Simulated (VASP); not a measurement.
A run of VASP 6.6.1:

Contents of INCAR:

```
  ALGO = Normal
  EDIFF = 1E-6
  ENCUT = 600
  GGA = PE
  GGA_COMPAT = F
  ISIF = 2
  ISMEAR = 0
  LASPH = T
  LCHARG = F
  LREAL = F
  LWAVE = F
  NBANDS = 28
  NELM = 120
  PREC = Accurate
  SIGMA = 0.1
```

KPOINTS

```
k-points
0
Gamma
  4 4 4
```

The input POSCAR:

```
BaZrO3
1.0
    4.2267269579      0.0000000000      0.0000000000
    0.0000000000      4.2267269579      0.0000000000
    0.0000000000      0.0000000000      4.2267269579
Ba Zr O
1 1 3
Direct
    0.5000000000      0.5000000000      0.5000000000
    0.0000000000      0.0000000000      0.0000000000
    0.5000000000      0.0000000000      0.0000000000
    0.0000000000      0.5000000000      0.0000000000
    0.0000000000      0.0000000000      0.5000000000
```

Potentials or basis: VASP PAW PBE potentials, release 64 (Ba_sv, Zr_sv, O).

The run is started by

```bash
$ cat potpaw_PBE.64/Ba_sv/POTCAR potpaw_PBE.64/Zr_sv/POTCAR potpaw_PBE.64/O/POTCAR > POTCAR
$ mpirun -np 1 vasp_std > vasp.out
```

Hardware: 1 thread of Intel(R) Xeon(R) Processor (Emerald Rapids) (shared host).

**Question.** How long does it take, and how much memory?

**Answer.** Run time: 23 s on 1 thread of Intel(R) Xeon(R) Processor (Emerald Rapids), on a shared host, peak memory 0.21 GiB. Counts: scf iterations 14, k points 10.
